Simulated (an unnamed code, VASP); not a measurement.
## Two plane-wave programs on Al

```
CELL_PARAMETERS angstrom
1.40049 -1.89143 0.00000
1.40049 1.89143 0.00000
-1.19001 0.00000 2.16419
ATOMIC_POSITIONS crystal
Al 0.00000 0.00000 0.50000
```

Alike in both runs: task relaxation of cell and atoms; functional PBE; k mesh 8 × 8 × 8; occupations gaussian, width 0.1 eV; no spin polarisation.

|  | VASP | unnamed code |
| --- | --- | --- |
| version | VASP 6.6.1 | unnamed code |
| potentials or method | VASP PAW PBE potentials, release 64 (Al), cutoff 600 eV | scalar-relativistic, plane waves, PAW |
| valence electrons in the cell | 3 | 3 |

```csv
,VASP,unnamed code,unnamed code less VASP
"gap on the k mesh at the Fermi level, each at its own relaxed structure (eV)",none,none,-
relaxed volume (Å³/atom),17.04,17.05,+0.012
relaxed cell length with the largest relative difference (Å),2.816,2.917,+0.1005
```

A gap of «none» marks a metal or a gap that the smearing closes.

The k mesh is coarse, so the values compare programs but aren't converged. Noted on VASP's run: the volume moved by over 15 %.

How long it took:

- unnamed code: 14 s of wall time on 1 thread of an Arm Neoverse V1, started by `dft run input.yaml --threads 1 --pin off --max-ram 2560MiB --backend cpu --events-out ev --progress --plain --runs-dir out`.

Each run was timed once on a host shared with other jobs, which can slow it. The unnamed code's time covers its whole relaxation, of 12 steps. The unnamed code was a development build. These times show the scale of the cost.
